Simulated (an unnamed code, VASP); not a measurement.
Two plane-wave programs on P

The input INCAR:

```
ALGO = Normal
EDIFF = 1E-6
ENCUT = 520
GGA = PS
ISIF = 2
ISMEAR = 0
IVDW = 12
LASPH = True
LCHARG = False
LREAL = False
LWAVE = False
NBANDS = 8
NELM = 60
PREC = Accurate
SIGMA = 0.15
```

File KPOINTS:

```
k-points
0
Gamma
  12 12 12
```

File POSCAR:

```
P
1.0
    4.4865501003      0.0000000000      0.0000000000
    0.0000000000      4.4865501003      0.0000000000
    0.0000000000      0.0000000000      4.1591000000
P
1
Direct
    0.0000000000      0.0000000000      0.0000000000
```

Input for the unnamed code:

```yaml
crystal:
  lattice:
    - [4.4865501003, 0.0, 0.0]
    - [0.0, 4.4865501003, 0.0]
    - [0.0, 0.0, 4.1591]
  atoms:
    - { symbol: P, position: [0.0, 0.0, 0.0] }
basis:
  ecutwfc: 420
kpoints:
  mp_grid: { grid: [12, 12, 12] }
hamiltonian:
  xc: pbesol
  dispersion: d3bj
scf:
  occupations: { method: gaussian, width: 0.15 }
output:
  forces: true
  stress: true
  eigenvalues: true
  write_density: true
  write_potential: true
  elf: true
  volumetric_format: npy
```

Change from the starting cell: strain +0.050 along x and y, -0.050 along z, atoms carried along.

Alike in both runs: task single point; functional PBEsol; dispersion D3(BJ); k mesh 12 × 12 × 12; occupations gaussian, width 0.15 eV; no spin polarisation.

|  | VASP | unnamed code |
| --- | --- | --- |
| version | VASP 6.6.1 | unnamed code |
| potentials or method | VASP PAW PBE potentials, release 64 (P) | scalar-relativistic, plane waves, PAW |
| plane-wave cutoff (eV) | 520 | 420 |
| valence electrons in the cell | 5 | 5 |

|  | VASP | unnamed code | unnamed code less VASP |
| --- | --- | --- | --- |
| gap on the k mesh at the Fermi level (eV) | none | none | - |
| pressure (GPa) | -3.6 | -3.6 | +0.01 |
| traceless stress, the component that is largest in VASP (GPa) | -0.82 | -0.82 | 0.000 |

VASP's potentials were made for PBE, not for PBEsol. A gap of «none» marks a metal or a gap that the smearing closes. The unnamed code's warnings: xc potential rough in thin density.

Time and hardware:

- unnamed code: 5 s of wall time on 1 thread of an Intel Xeon Platinum 8488C (Sapphire Rapids), started by `dft run input.yaml --threads 1 --pin off --max-ram 2560MiB --backend cpu --events-out ev --progress --plain --runs-dir out`.

Each time is that of a single run on a host shared with other jobs, which can slow it. A time includes anything else that the run computed. The unnamed code was a development build.
